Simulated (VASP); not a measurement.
Here is a VASP 6.6.1 calculation.

INCAR

```
SYSTEM = PC
PREC     = Accurate       ! precision mode
ENCUT    = 600            ! plane-wave cutoff, eV
EDIFF    = 1E-6           ! SCF threshold, eV
ISMEAR   = 0              ! smearing method
SIGMA    = 0.1            ! smearing width, eV
LREAL    = .False.        ! projectors in reciprocal space
LASPH    = .True.         ! aspherical terms in the spheres
NELM     = 120            ! most SCF steps
ALGO     = Normal         ! electronic algorithm
ISIF     = 2              ! what is computed and relaxed
LWAVE    = .False.        ! write WAVECAR
LCHARG   = .False.        ! write CHGCAR
GGA      = PE             ! functional
NBANDS   = 12             ! bands
GGA_COMPAT= .False.
```

Contents of KPOINTS:

```
Automatic mesh
0
Gamma
  6 6 6
  0 0 0
```

POSCAR

```
PC
1.0
    0.0000000000      2.6003212700      2.6003212700
    2.6003212700      0.0000000000      2.6003212700
    2.6003212700      2.6003212700      0.0000000000
P C
1 1
Direct
    0.5000000000      0.5000000000      0.5000000000
    0.0000000000      0.0000000000      0.0000000000
```

Potentials or basis: VASP PAW PBE potentials, release 64 (P, C).

Command:

```console
$ cat potpaw_PBE.64/P/POTCAR potpaw_PBE.64/C/POTCAR > POTCAR
$ mpirun -np 1 vasp_std > vasp.out
```

Problem. Estimate the pressure.

Solution. -30.0 GPa.

Problem. Predict the band gap on the k mesh.

Solution. Zero (an odd number of electrons rules out a gap without spin polarisation).

Caveat: the cell stands under tension; an odd number of electrons without spin polarisation forces a metal; a magnetic or distorted state may lie lower.

Cost: the PBE single point behind this (2 atoms in its input) took 8.6 s of wall time on one MPI rank of Intel Xeon 8481C. The host was shared with other jobs, which can slow a run.
